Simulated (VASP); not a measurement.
# BeS (Cm) in VASP: relaxation of the atoms with PBE

Aim: the relaxation of the atoms of BeS with PBE.

All numbers are computed with VASP 6.6.1; they aren't measurements. Logs are shortened: lines on timing, memory, paths and dates and some standing lists are left out, and cuts for length are marked.

### 1 The cell of the first run

The structure is monoclinic, space group Cm (No. 8). The conventional cell has a = 5.866 Å, b = 3.448 Å, c = 3.448 Å, α = 90.00°, β = 123.82°, γ = 90.00°. Be (site symmetry m) has 4 S at 2.07 to 2.15 Å within 2.7 Å. S (site symmetry m) has 4 Be at 2.07 to 2.15 Å within 2.7 Å.

### 2 Relaxation of the atoms, PBE (engineering shear strain xz -0.0267, engineering shear strain yz -0.0267)

The input, INCAR:

```
SYSTEM = BeS
PREC     = Accurate       ! precision mode
ENCUT    = 520            ! plane-wave cutoff, eV
EDIFF    = 1E-7           ! SCF threshold, eV
ISMEAR   = 0              ! smearing method
SIGMA    = 0.05           ! smearing width, eV
LREAL    = .False.        ! projectors in reciprocal space
LASPH    = .True.         ! aspherical terms in the spheres
NELM     = 120            ! most SCF steps
ALGO     = Normal         ! electronic algorithm
ISIF     = 2              ! what is computed and relaxed
LWAVE    = .False.        ! write WAVECAR
LCHARG   = .False.        ! write CHGCAR
GGA      = PE             ! functional
IBRION   = 2              ! ionic algorithm
NSW      = 50             ! ionic steps
EDIFFG   = -0.01          ! ionic threshold
GGA_COMPAT= .False.      
NELMIN   = 4
```

The input, KPOINTS:

```
regular mesh
0
Gamma
  8 8 8
  0 0 0
```

The input, POSCAR:

```
BeS
1.0
   -0.0325464317      2.4704813913      2.4704813913
    2.4379349596      0.0000000000      2.4379349596
    2.4053885279      2.4053885279      0.0325464317
Be S
1 1
Direct
    0.0000000000      0.0000000000      0.0000000000
    0.7500000000      0.7500000000      0.7500000000
```

Potentials or basis: VASP PAW PBE potentials, release 64 (Be, S).

Run with:

```
> cat potpaw_PBE.64/Be/POTCAR potpaw_PBE.64/S/POTCAR > POTCAR
> mpirun -np 1 vasp_std > vasp.out
```

OUTCAR:

```text
SYSTEM = BeS
   PREC = Accurate
   ENCUT = 520
   EDIFF = 1E-7
   ISMEAR = 0
   LREAL = .False.
   LASPH = .True.
   NELM = 120
   ISIF = 2
   GGA = PE
   IBRION = 2
   NSW = 50
   EDIFFG = -0.01
   NELMIN = 4

 ion  position               nearest neighbor table
   1  0.000  0.000  0.000-   2 2.07   2 2.11   2 2.11   2 2.15
   2  0.750  0.750  0.750-   1 2.07   1 2.11   1 2.11   1 2.15

  LATTYP: Found a base centered monoclinic cell.
 ALAT       =     5.8655208727
 B/A-ratio  =     0.5878012812
 C/A-ratio  =     0.5879060313
 COS(beta)  =    -0.5565230356

  Lattice vectors:

 A1 = (   2.4053885279,   2.4053885279,   0.0325464317)
 A2 = (  -0.0325464317,   2.4053885279,  -2.4053885279)
 A3 = (  -2.4379349596,   0.0650928634,   2.4379349596)

Analysis of symmetry for initial positions (statically):
=====================================================================
 Subroutine PRICEL returns:
 Original cell was already a primitive cell.

 Routine SETGRP: Setting up the symmetry group for a
 base centered monoclinic supercell.

 Subroutine GETGRP returns: Found  2 space group operations
 (whereof  2 operations were pure point group operations)
 out of a pool of  4 trial point group operations.

The static configuration has the point symmetry C_1h.

Analysis of symmetry for dynamics (positions and initial velocities):
=====================================================================
 Subroutine PRICEL returns:
 Original cell was already a primitive cell.

 Routine SETGRP: Setting up the symmetry group for a
 base centered monoclinic supercell.

 Subroutine GETGRP returns: Found  2 space group operations
 (whereof  2 operations were pure point group operations)
 out of a pool of  4 trial point group operations.

The dynamic configuration has the point symmetry C_1h.

 Subroutine INISYM returns: Found  2 space group operations
 (whereof  2 operations are pure point group operations),
 and found     1 'primitive' translations

----------------------------------------------------------------------------------------

                                     Primitive cell

  volume of cell :      28.9695

  direct lattice vectors                    reciprocal lattice vectors
    -0.032546432  2.470481391  2.470481391    -0.202425788  0.199686839  0.202425788
[... 99 lines left out ...]
   EMIN   =  10.00;   EMAX   =-10.00  energy-range for DOS
   EFERMI =   0.00;   METHOD = LEGACY
   ISMEAR =     0;   SIGMA  =   0.05  broadening in eV -4-tet -1-fermi 0-gaus
   EFERMI_NEDOS =   21; number of points for ismear=-14 and -15
   IALGO  =     38    algorithm
   IMIX   =      4    mixing-type and parameters
     AMIX     =   0.40;   BMIX     =  1.00
     AMIX_MAG =   1.60;   BMIX_MAG =  1.00
  volume/ion in A,a.u.               =      14.48        97.75
  Fermi-wavevector in a.u.,A,eV,Ry     =   1.066083  2.014605 15.463468  1.136533
  Thomas-Fermi vector in A             =   2.201656
   LORBIT       =      0    0 simple, 1 ext, 2 COOP (PROOUT), +10 PAW based schemes
   GGA     = PE    functional components
   LHFCALC =     F    Hartree Fock is set to
   AEXX    =    0.0000 exact exchange contribution
   IVDW    =     0    specifies the selected vdW correction
   LEPSILON=     F    determine dielectric tensor
   LRPA    =     F    only Hartree local field effects (RPA)
 conjugate gradient relaxation of ions
 non-spin polarized calculation
 Gauss-broadening in eV      SIGMA  =   0.05
  energy-cutoff  :      520.00
  volume of cell :       28.97
 maximum number of plane-waves:       796
 NGX is ok and might be reduce to    28
   NGX = 13   NGY = 13   NGZ = 13

--------------------------------------- Ionic step        1  -------------------------------------------

 number of electron       7.9999999 magnetization

 Free energy of the ion-electron system (eV)
  ---------------------------------------------------
  ext. energy  EPLUGINS =         0.00000000
  ---------------------------------------------------
  free energy    TOTEN  =       -10.00127114 eV

  energy without entropy =      -10.00127114  energy(sigma->0) =      -10.00127114

------------------------ aborting loop because EDIFF is reached ----------------------------------------

  FORCE on cell =-STRESS in cart. coord.  units (eV):
  Direction    XX          YY          ZZ          XY          YZ          ZX
  --------------------------------------------------------------------------------------
  -------------------------------------------------------------------------------------
  Total        0.0324849      0.0429445      0.0324849      0.4515365     -0.4515366     -0.0225041
  in kB        1.7965975      2.3750702      1.7965975     24.9724973    -24.9724977     -1.2446011
  external PRESSURE =       1.9894217 kB  Pullay stress =       0.0000000 kB
[... 95 lines left out ...]
--------------------------------------- Ionic step        4  -------------------------------------------

 number of electron       7.9999999 magnetization

 Free energy of the ion-electron system (eV)
  ---------------------------------------------------
  ext. energy  EPLUGINS =         0.00000000
  ---------------------------------------------------
  free energy    TOTEN  =       -10.00271664 eV

  energy without entropy =      -10.00271664  energy(sigma->0) =      -10.00271664

 E-fermi :   4.3458     XC(G=0):  -9.6666

 val. band max:        4.1529489103   @ k =   0.0000   0.0000   0.0000
 cond. band min:       7.1386468092   @ k =   0.5000   0.5000   0.0000
 fundamental gap:      2.9856978989
 Fermi energy:         4.3458199671

 k-point     1 :       0.0000    0.0000    0.0000
  band No.  band energies     occupation
      1      -9.5738      2.00000
      2       3.8825      2.00000
      3       4.0174      2.00000
      4       4.1529      2.00000
      5       9.2988      0.00000
      6       9.6958      0.00000
      7       9.7226      0.00000
      8      10.1460      0.00000
[... 243 lines left out ...]
 k-point    24 :       0.2500    0.3750   -0.0000
  band No.  band energies     occupation
      1      -8.2181      2.00000
      2       0.0834      2.00000
      3       1.8458      2.00000
      4       2.2479      2.00000
      5       8.5073      0.00000
      6      10.2979      0.00000
      7      12.9475      0.00000
      8      13.3926      0.00000

 [... further k-points ...]

------------------------ aborting loop because EDIFF is reached ----------------------------------------

  FORCE on cell =-STRESS in cart. coord.  units (eV):
  Direction    XX          YY          ZZ          XY          YZ          ZX
  --------------------------------------------------------------------------------------
  -------------------------------------------------------------------------------------
  Total        0.0151108      0.0273939      0.0151108      0.3968277     -0.3968276      0.0033755
  in kB        0.8357140      1.5150343      0.8357140     21.9467895    -21.9467894      0.1866834
  external PRESSURE =       1.0621541 kB  Pullay stress =       0.0000000 kB
[... 17 lines left out ...]
  FREE ENERGIE OF THE ION-ELECTRON SYSTEM (eV)
  ---------------------------------------------------
  free  energy   TOTEN  =       -10.0027166413 eV

  energy  without entropy=      -10.0027166413  energy(sigma->0) =      -10.00271664

 reached required accuracy - stopping structural energy minimisation
```

OSZICAR:

```text
N       E                     dE             d eps       ncg     rms          rms(c)
DAV:   1     0.216092565389E+02    0.21609E+02   -0.40406E+03  2408   0.862E+02
DAV:   2    -0.948989259293E+01   -0.31099E+02   -0.30063E+02  3576   0.124E+02
DAV:   3    -0.101685525327E+02   -0.67866E+00   -0.67866E+00  2912   0.241E+01
[... 27 lines left out ...]
       N       E                     dE             d eps       ncg     rms          rms(c)
DAV:   1    -0.100027147377E+02   -0.93797E-05   -0.73899E-04  2600   0.178E-01    0.113E-02
DAV:   2    -0.100027168436E+02   -0.21059E-05   -0.23038E-05  3664   0.462E-02    0.341E-03
DAV:   3    -0.100027166645E+02    0.17903E-06   -0.36896E-07  3064   0.455E-03    0.195E-03
DAV:   4    -0.100027166413E+02    0.23206E-07   -0.28200E-07  2256   0.378E-03
   4 F= -.10002717E+02 E0= -.10002717E+02  d E =-.112888E-04
```

CONTCAR:

```text
BeS
   1.00000000000000
    -0.0325464317000000    2.4704813912999999    2.4704813912999999
     2.4379349596000002    0.0000000000000000    2.4379349596000002
     2.4053885279000000    2.4053885279000000    0.0325464317000000
  Be              S
     1     1
Direct
     0.0025194997574324    0.0002071590692373    0.9970661821040930
     0.7474805002425676    0.7497928409307627    0.7529338178959070

  0.00000000E+00  0.00000000E+00  0.00000000E+00
  0.00000000E+00  0.00000000E+00  0.00000000E+00
```

Wall time 69 s (1 thread of Oxide Virtual Turin-like, shared host); peak memory 0.14 GiB.

Results:

| Quantity | Value |
| --- | --- |
| Free energy | -10.0027 eV |
| Energy gained by relaxing | 0.7 meV/atom |
| Ionic steps | 4 |
| Pressure after relaxing | 0.1 GPa |
| Band gap on the k mesh | 2.99 eV (least direct gap 5.15 eV) |

Forces in eV/Å, atoms in the order of the input:
```
Be   0.000  0.003  0.000
S    0.000 -0.003  0.000
```

Step by step:
| step | energy change (eV) | largest force (eV/Å) | pressure (GPa) |
| --- | --- | --- | --- |
| 1 | 0.0000 | 0.1549 | 0.20 |
| 2 | -0.0014 | 0.0324 | 0.12 |
| 3 | -0.0014 | 0.0136 | 0.11 |
| 4 | -0.0014 | 0.0028 | 0.11 |

Final structure:
```xyz
2
Lattice="-0.0325 2.4705 2.4705 2.4379 0.0000 2.4379 2.4054 2.4054 0.0325" Properties=species:S:1:pos:R:3 pbc="T T T"
Be    2.3988    2.4046    0.0392
S     3.6147    3.6577    3.6991
```

Caveat: the cell differs from its parent crystal (engineering shear strain xz -0.0267, engineering shear strain yz -0.0267). A k mesh can miss the band edges.
